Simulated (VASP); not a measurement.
Wanted: the native input for a VASP 6.6.1 run.

| Item | Value |
| --- | --- |
| Task | single point |
| Functional | PBE |
| Potentials or basis | VASP PAW PBE potentials, release 64 (Zn, O) |
| Cutoff | 600 eV |
| k mesh | 6 × 6 × 4 |
| Occupations | gaussian, width 0.1 eV |
| Spin | collinear spin, ferromagnetic start |
| Starting moments | [0.0, 0.0, 1.0] μB |
| Dipole correction | no |
| Further INCAR settings | ALGO = Normal; EDIFF = 1e-06; NBANDS = 26 |

The structure of Zn2O lies in POSCAR:

```
Zn2O
1.0
    3.0152084722      0.0000000000      0.0000000000
   -1.5076042361      2.6112471346      0.0000000000
    0.0000000000      0.0000000000      4.6436259407
Zn O
2 1
Direct
    0.6666666667      0.3333333333      0.7177190949
    0.3333333333      0.6666666667      0.2822809051
    0.0000000000      0.0000000000      0.0000000000
```

These files were run (other wordings do the same):

INCAR

```
SYSTEM = Zn2O
PREC = Accurate
ENCUT = 600
EDIFF = 1E-6
ISMEAR = 0
SIGMA = 0.1
LREAL = .False.
LASPH = .True.
NELM = 200
ALGO = Normal
ISIF = 2
LWAVE = .False.
LCHARG = .False.
ISPIN = 2
MAGMOM = 0 0 1
LORBIT = 11
GGA = PE
NBANDS = 26
GGA_COMPAT = .False.
```

KPOINTS

```
Automatic mesh
0
Gamma
  6 6 4
  0 0 0
```

Potentials or basis: VASP PAW PBE potentials, release 64 (Zn, O).

Launch:

```console
$ cat potpaw_PBE.64/Zn/POTCAR potpaw_PBE.64/O/POTCAR > POTCAR
$ mpirun -np 1 vasp_std > vasp.out
```

It gave:

The pressure is 0.2 GPa, the largest force is 0.018 eV/Å and the band gap on the k mesh is zero (filled and empty bands overlap). The net moment is 0.00 μB per cell and the valence electrons inside the program's atomic spheres are Zn 10.70; O 4.96.

Caveat: the k points lie up to 0.40 Å⁻¹ apart, too coarse for converged energies and pressures of a metal.

Run time: 47 s on 1 thread of Intel(R) Xeon(R) Processor (Emerald Rapids), on a shared host, peak memory 0.19 GiB.
